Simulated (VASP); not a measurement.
# Si5Ge (P3m1) in VASP: notebook

Runs on Si5Ge. Level: PBE. Tasks: single point.

Everything below comes from runs of VASP 6.6.1. Logs are shortened: lines on timing, memory, paths and dates and some standing lists are left out, and cuts for length are marked.

## 1. The cell of the first run

It takes space group P3m1 (No. 156, trigonal). Conventional cell: a = 3.873 Å, b = 3.873 Å, c = 9.485 Å, α = 90.00°, β = 90.00°, γ = 120.00°. Within 3.1 Å of Si (site symmetry 3m) lie 3 Si at 2.37 Å and 1 Ge at 2.40 Å. Within 3.1 Å of Si (site symmetry 3m) lie 4 Si at 2.36 to 2.37 Å. Si (site symmetry 3m) has 1 Si at 2.35 Å and 3 Ge at 2.38 Å within 3.1 Å. Within 3.1 Å of Si (site symmetry 3m) lie 4 Si at 2.36 to 2.37 Å. Within 3.1 Å of Si (site symmetry 3m) lie 4 Si at 2.35 to 2.37 Å. Ge (site symmetry 3m) has 4 Si at 2.38 to 2.40 Å within 3.1 Å.

## 2. Single point, PBE

INCAR reads:

```
SYSTEM = Si5Ge
  ALGO = Normal
  EDIFF = 1E-6
  ENCUT = 500
  GGA = PE
  GGA_COMPAT = .FALSE.
  ISIF = 2
  ISMEAR = 1
  LASPH = .TRUE.
  LCHARG = .TRUE.
  LELF = .TRUE.
  LREAL = .FALSE.
  LVHAR = .TRUE.
  LWAVE = .FALSE.
  NBANDS = 26
  NELM = 120
  PREC = Accurate
  SIGMA = 0.2
```

KPOINTS reads:

```
k-points
0
G
  6 6 2
  0 0 0
```

POSCAR reads:

```
Si5Ge
1.0
    3.8731228747      0.0000000000      0.0000000000
   -1.9365614373      3.3542228015      0.0000000000
    0.0000000000      0.0000000000      9.4848246374
Si Ge
5 1
Direct
    0.0000000000      0.0000000000     -0.0032504489
    0.6666666667      0.3333333333      0.6665279476
    0.3333333333      0.6666666667      0.3366787532
    0.6666666667      0.3333333333      0.9153029420
    0.3333333333      0.6666666667      0.5846298178
    0.0000000000      0.0000000000      0.2501109882
```

Potentials or basis: VASP PAW PBE potentials, release 64 (Si, Ge_d).

Run with:

```
$ cat potpaw_PBE.64/Si/POTCAR potpaw_PBE.64/Ge_d/POTCAR > POTCAR
$ mpirun -np 1 vasp_std > vasp.out
```

OUTCAR:

```text
SYSTEM = Si5Ge
   EDIFF = 1E-6
   ENCUT = 500
   GGA = PE
   ISIF = 2
   ISMEAR = 1
   LASPH = .TRUE.
   LREAL = .FALSE.
   NELM = 120
   PREC = Accurate

 ion  position               nearest neighbor table
   1  0.000  0.000  0.997-   4 2.37   4 2.37   4 2.37   6 2.40
   2  0.667  0.333  0.667-   4 2.36   5 2.37   5 2.37   5 2.37
   3  0.333  0.667  0.337-   5 2.35   6 2.38   6 2.38   6 2.38
   4  0.667  0.333  0.915-   2 2.36   1 2.37   1 2.37   1 2.37
   5  0.333  0.667  0.585-   3 2.35   2 2.37   2 2.37   2 2.37
   6  0.000  0.000  0.250-   3 2.38   3 2.38   3 2.38   1 2.40

  LATTYP: Found a hexagonal cell.
 ALAT       =     3.8731228747
 C/A-ratio  =     2.4488829671

  Lattice vectors:

 A1 = (   3.8731228747,   0.0000000000,   0.0000000000)
 A2 = (  -1.9365614373,   3.3542228015,   0.0000000000)
 A3 = (   0.0000000000,   0.0000000000,   9.4848246374)

Analysis of symmetry for initial positions (statically):
=====================================================================
 Subroutine PRICEL returns:
 Original cell was already a primitive cell.

 Routine SETGRP: Setting up the symmetry group for a
 hexagonal supercell.

 Subroutine GETGRP returns: Found  6 space group operations
 (whereof  6 operations were pure point group operations)
 out of a pool of 24 trial point group operations.

The static configuration has the point symmetry C_3v.

Analysis of symmetry for dynamics (positions and initial velocities):
=====================================================================
 Subroutine PRICEL returns:
 Original cell was already a primitive cell.

 Routine SETGRP: Setting up the symmetry group for a
 hexagonal supercell.

 Subroutine GETGRP returns: Found  6 space group operations
 (whereof  6 operations were pure point group operations)
 out of a pool of 24 trial point group operations.

The dynamic configuration has the point symmetry C_3v.

 Subroutine INISYM returns: Found  6 space group operations
 (whereof  6 operations are pure point group operations),
 and found     1 'primitive' translations

----------------------------------------------------------------------------------------

                                     Primitive cell

  volume of cell :     123.2204

  direct lattice vectors                    reciprocal lattice vectors
     3.873122875  0.000000000  0.000000000     0.258189588  0.149065828  0.000000000
    -1.936561437  3.354222802  0.000000000     0.000000000  0.298131656  0.000000000
     0.000000000  0.000000000  9.484824637     0.000000000  0.000000000  0.105431575

  length of vectors
     3.873122875  3.873122875  9.484824637     0.298131656  0.298131656  0.105431575

  position of ions in fractional coordinates (direct lattice)
     0.000000000  0.000000000  0.996749551
     0.666666667  0.333333333  0.666527948
     0.333333333  0.666666667  0.336678753
     0.666666667  0.333333333  0.915302942
     0.333333333  0.666666667  0.584629818
     0.000000000  0.000000000  0.250110988

  ion indices of the primitive-cell ions
   primitive index   ion index
                 1           1
                 2           2
                 3           3
                 4           4
                 5           5
                 6           6

----------------------------------------------------------------------------------------

 KPOINTS: k-points

Automatic generation of k-mesh.
 Grid dimensions read from file:
 generate k-points for:    6    6    2

 Generating k-lattice:

  Cartesian coordinates                     Fractional coordinates (reciprocal lattice)
     0.043031598  0.024844305  0.000000000     0.166666667  0.000000000  0.000000000
     0.000000000  0.049688609  0.000000000     0.000000000  0.166666667  0.000000000
     0.000000000  0.000000000  0.052715787     0.000000000  0.000000000  0.500000000

  Length of vectors
     0.049688609  0.049688609  0.052715787

  Shift w.r.t. Gamma in fractional coordinates (k-lattice)
     0.000000000  0.000000000  0.000000000

 Subroutine IBZKPT returns following result:
 ===========================================

 Found     14 irreducible k-points:

 Following reciprocal coordinates:
            Coordinates               Weight
  0.000000  0.000000  0.000000      1.000000
  0.166667  0.000000  0.000000      6.000000
  0.333333  0.000000  0.000000      6.000000
  0.500000  0.000000  0.000000      3.000000
  0.166667  0.166667  0.000000      6.000000
  0.333333  0.166667  0.000000     12.000000
  0.333333  0.333333  0.000000      2.000000
  0.000000  0.000000  0.500000      1.000000
  0.166667  0.000000  0.500000      6.000000
  0.333333  0.000000  0.500000      6.000000
  0.500000  0.000000  0.500000      3.000000
  0.166667  0.166667  0.500000      6.000000
  0.333333  0.166667  0.500000     12.000000
  0.333333  0.333333  0.500000      2.000000
   k-points           NKPTS =     14   k-points in BZ     NKDIM =     14   number of bands    NBANDS=     26
   number of dos      NEDOS =    301   number of ions     NIONS =      6
   total plane-waves  NPLWV =  54880
   dimension x,y,z NGX =    28 NGY =   28 NGZ =   70
   dimension x,y,z NGXF=    56 NGYF=   56 NGZF=  140
   ions per type =               5   1
   NGX,Y,Z   is equivalent  to a cutoff of  12.02, 12.02, 12.27 a.u.
   NGXF,Y,Z  is equivalent  to a cutoff of  24.04, 24.04, 24.54 a.u.
 SYSTEM =  Si5Ge
   PREC   = accura    normal or accurate (medium, high low for compatibility)
   ISTART =      0    job   : 0-new  1-cont  2-samecut
   ICHARG =      2    charge: 1-file 2-atom 10-const
   ISPIN  =      1    spin polarized calculation?
   LNONCOLLINEAR =      F non collinear calculations
   LSORBIT =      F    spin-orbit coupling
   LASPH  =      T    aspherical Exc in radial PAW
   ENCUT  =  500.0 eV  36.75 Ry    6.06 a.u.   7.06  7.06 17.29*2*pi/ulx,y,z
   NELM   =    120;   NELMIN=  2; NELMDL= -5     # of ELM steps
   EDIFF  = 0.1E-05   stopping-criterion for ELM
   LREAL  =      F    real-space projection
   EDIFFG = 0.1E-04   stopping-criterion for IOM
   NSW    =      0    number of steps for IOM
   IBRION =     -1    ionic relax: 0-MD 1-quasi-New 2-CG
   NFREE  =      0    steps in history (QN), initial steepest desc. (CG)
   ISIF   =      2    stress and relaxation
   ISYM   =      2    0-nonsym 1-usesym 2-fastsym
   POTIM  = 0.5000    time-step for ionic-motion
   TEBEG  =    0.0;   TEEND  =   0.0 temperature during run
   PSTRESS=    0.0 pullay stress
   NELECT =      34.0000    total number of electrons
   NUPDOWN=      -1.0000    fix difference up-down
   EMIN   =  10.00;   EMAX   =-10.00  energy-range for DOS
   EFERMI =   0.00;   METHOD = LEGACY
   ISMEAR =     1;   SIGMA  =   0.20  broadening in eV -4-tet -1-fermi 0-gaus
   EFERMI_NEDOS =   21; number of points for ismear=-14 and -15
   IALGO  =     38    algorithm
   IMIX   =      4    mixing-type and parameters
     AMIX     =   0.40;   BMIX     =  1.00
     AMIX_MAG =   1.60;   BMIX_MAG =  1.00
  volume/ion in A,a.u.               =      20.54       138.59
  Fermi-wavevector in a.u.,A,eV,Ry     =   1.065795  2.014060 15.455113  1.135919
  Thomas-Fermi vector in A             =   2.201358
   LORBIT       =      0    0 simple, 1 ext, 2 COOP (PROOUT), +10 PAW based schemes
   GGA     = PE    functional components
   LHFCALC =     F    Hartree Fock is set to
   AEXX    =    0.0000 exact exchange contribution
   IVDW    =     0    specifies the selected vdW correction
   LEPSILON=     F    determine dielectric tensor
   LRPA    =     F    only Hartree local field effects (RPA)
 non-spin polarized calculation
 Methfessel and Paxton  Order N= 1 SIGMA  =   0.20
  energy-cutoff  :      500.00
  volume of cell :      123.22
 maximum number of plane-waves:      3162
   NGX = 15   NGY = 15   NGZ = 35

 number of electron      33.9999993 magnetization

 Free energy of the ion-electron system (eV)
  ---------------------------------------------------
  ext. energy  EPLUGINS =         0.00000000
  ---------------------------------------------------
  free energy    TOTEN  =       -31.52686356 eV

  energy without entropy =      -31.52748580  energy(sigma->0) =      -31.52707097

 E-fermi :   5.8240     XC(G=0):  -9.4894

 val. band max:        5.6641751943   @ k =   0.0000   0.0000   0.0000
 cond. band min:       6.3122825179   @ k =   0.5000   0.0000   0.0000
 fundamental gap:      0.6481073236
 Fermi energy:         5.8240216454

 k-point     1 :       0.0000    0.0000    0.0000
  band No.  band energies     occupation
      1     -18.5176      2.00000
      2     -18.5121      2.00000
      3     -18.5121      2.00000
      4     -18.4855      2.00000
      5     -18.4855      2.00000
      6      -6.4698      2.00000
[... 18 lines left out ...]
     25       9.0006     -0.00000
     26       9.3845     -0.00000

 k-point     2 :       0.1667    0.0000    0.0000
  band No.  band energies     occupation
      1     -18.5167      2.00000
      2     -18.5123      2.00000
      3     -18.5104      2.00000
      4     -18.4862      2.00000
      5     -18.4848      2.00000
      6      -6.1531      2.00000
[... 18 lines left out ...]
     25       9.8983      0.00000
     26      10.4151      0.00000

 k-point     3 :       0.3333    0.0000    0.0000
  band No.  band energies     occupation
      1     -18.5171      2.00000
      2     -18.5107      2.00000
      3     -18.5076      2.00000
      4     -18.4873      2.00000
      5     -18.4829      2.00000
      6      -5.2456      2.00000
[... 282 lines left out ...]
 k-point    13 :       0.3333    0.1667    0.5000
  band No.  band energies     occupation
      1     -18.5159      2.00000
      2     -18.5104      2.00000
      3     -18.5072      2.00000
      4     -18.4870      2.00000
      5     -18.4828      2.00000
      6      -4.2821      2.00000
[... 18 lines left out ...]
     25      10.7836      0.00000
     26      11.2298      0.00000

 k-point    14 :       0.3333    0.3333    0.5000
  band No.  band energies     occupation
      1     -18.5136      2.00000
      2     -18.5105      2.00000
      3     -18.5082      2.00000
      4     -18.4851      2.00000
      5     -18.4847      2.00000
      6      -3.5525      2.00000
[... 18 lines left out ...]
     25      11.6135      0.00000
     26      11.8816      0.00000

------------------------ aborting loop because EDIFF is reached ----------------------------------------

  FORCE on cell =-STRESS in cart. coord.  units (eV):
  Direction    XX          YY          ZZ          XY          YZ          ZX
  --------------------------------------------------------------------------------------
  -------------------------------------------------------------------------------------
  Total        1.3264647      1.3264647      1.0290285      0.0000000      0.0000000      0.0000000
  in kB       17.2474057     17.2474057     13.3799807      0.0000000      0.0000000      0.0000000
  external PRESSURE =      15.9582640 kB  Pullay stress =       0.0000000 kB

 VOLUME and BASIS-vectors are now :
 -----------------------------------------------------------------------------
  energy-cutoff  :      500.00
  volume of cell :      123.22
      direct lattice vectors                 reciprocal lattice vectors
     3.873122875  0.000000000  0.000000000     0.258189588  0.149065828  0.000000000
    -1.936561437  3.354222802  0.000000000     0.000000000  0.298131656  0.000000000
     0.000000000  0.000000000  9.484824637     0.000000000  0.000000000  0.105431575

 POSITION                                       TOTAL-FORCE (eV/Angst)
 -----------------------------------------------------------------------------------
      0.00000      0.00000      9.45399        -0.000000      0.000000     -0.076389
      1.93656      1.11807      6.32190         0.000000      0.000000     -0.004219
     -0.00000      2.23615      3.19334        -0.000000     -0.000000      0.080411
      1.93656      1.11807      8.68149        -0.000000      0.000000     -0.005218
     -0.00000      2.23615      5.54511         0.000000      0.000000      0.009276
      0.00000      0.00000      2.37226        -0.000000     -0.000000     -0.003861
 -----------------------------------------------------------------------------------
    total drift:                               -0.000000     -0.000000      0.000126

  FREE ENERGIE OF THE ION-ELECTRON SYSTEM (eV)
  ---------------------------------------------------
  free  energy   TOTEN  =       -31.5268635574 eV

  energy  without entropy=      -31.5274858038  energy(sigma->0) =      -31.52707097
```

Wall time 28 s (1 thread of Intel Xeon Platinum 8488C (Sapphire Rapids), shared host); peak memory 0.23 GiB.

What came out:

| Property | Result |
| --- | --- |
| Free energy | -31.5269 eV |
| Pressure | 1.6 GPa |
| Largest force | 0.080 eV/Å |
| Band gap on the k mesh | 0.65 eV (least direct gap 1.47 eV) |

Forces in eV/Å, atoms in the order of the input:
```
Si   0.000  0.000 -0.076
Si   0.000  0.000 -0.004
Si   0.000  0.000  0.080
Si   0.000  0.000 -0.005
Si   0.000  0.000  0.009
Ge   0.000  0.000 -0.004
```

Levels at points of the mesh, in eV from the valence-band top:
```
           k point  band 13  band 14  band 15  band 16  band 17  band 18  band 19  band 20  band 21  band 22
(0.00, 0.00, 0.00)    -0.98    -0.98    -0.04     0.00     0.00     1.47     1.49     2.50     2.50     2.55
(0.50, 0.00, 0.00)    -2.92    -2.90    -2.80    -1.89    -1.77     0.65     0.74     1.88     2.10     3.96
(0.00, 0.00, 0.50)    -1.29    -0.60    -0.60    -0.36    -0.36     1.27     2.10     2.14     3.06     3.06
(0.50, 0.00, 0.50)    -3.65    -2.68    -2.56    -1.26    -1.26     0.91     1.17     1.26     2.63     2.80
```

## 3. Single point, PBE

INCAR reads:

```
PREC     = Accurate       # precision mode
ENCUT    = 500            # plane-wave cutoff, eV
EDIFF    = 1E-6           # SCF threshold, eV
ISMEAR   = 0              # smearing method
SIGMA    = 0.01           # smearing width, eV
LREAL    = F              # projectors in reciprocal space
LASPH    = T              # aspherical terms in the spheres
NELM     = 120            # most SCF steps
ALGO     = Normal         # electronic algorithm
ISIF     = 2              # what is computed and relaxed
LWAVE    = F              # write WAVECAR
LCHARG   = T              # write CHGCAR
GGA      = PE             # functional
LELF     = T              # ELF
LVHAR    = T            
NBANDS   = 26             # bands
GGA_COMPAT= F
```

KPOINTS reads:

```
regular mesh
0
Gamma
  6 6 2
```

POSCAR is that of step 2.

Potentials or basis: VASP PAW PBE potentials, release 64 (Si, Ge_d).

Run with:

```
$ cat potpaw_PBE.64/Si/POTCAR potpaw_PBE.64/Ge_d/POTCAR > POTCAR
$ mpirun -np 1 vasp_std > vasp.out
```

Wall time 28 s (1 thread of Intel Xeon Platinum 8488C (Sapphire Rapids), shared host); peak memory 0.22 GiB.

It converged, with:

| Item | Value |
| --- | --- |
| Free energy | -31.5273 eV |
| Pressure | 1.6 GPa |
| Largest force | 0.078 eV/Å |
| Band gap on the k mesh | 0.65 eV (least direct gap 1.47 eV) |

Forces in eV/Å, atoms in the order of the input:
```
Si   0.000  0.000 -0.078
Si   0.000  0.000 -0.006
Si   0.000  0.000  0.078
Si   0.000  0.000 -0.004
Si   0.000  0.000  0.011
Ge   0.000  0.000 -0.002
```

Stress tensor (GPa, compression positive):
```
1.73 0.00 0.00
0.00 1.73 0.00
0.00 0.00 1.34
```

Levels at points of the mesh, in eV from the valence-band top:
| k point | band 14 | band 15 | band 16 | band 17 | band 18 | band 19 | band 20 | band 21 |
| --- | --- | --- | --- | --- | --- | --- | --- | --- |
| (0.00, 0.00, 0.00) | -0.98 | -0.04 | 0.00 | 0.00 | 1.47 | 1.49 | 2.50 | 2.50 |
| (0.50, 0.00, 0.00) | -2.90 | -2.80 | -1.89 | -1.77 | 0.65 | 0.74 | 1.88 | 2.10 |
| (0.00, 0.00, 0.50) | -0.60 | -0.60 | -0.36 | -0.36 | 1.27 | 2.10 | 2.14 | 3.06 |
| (0.50, 0.00, 0.50) | -2.68 | -2.56 | -1.26 | -1.26 | 0.91 | 1.17 | 1.26 | 2.63 |

A k mesh can miss the band edges.
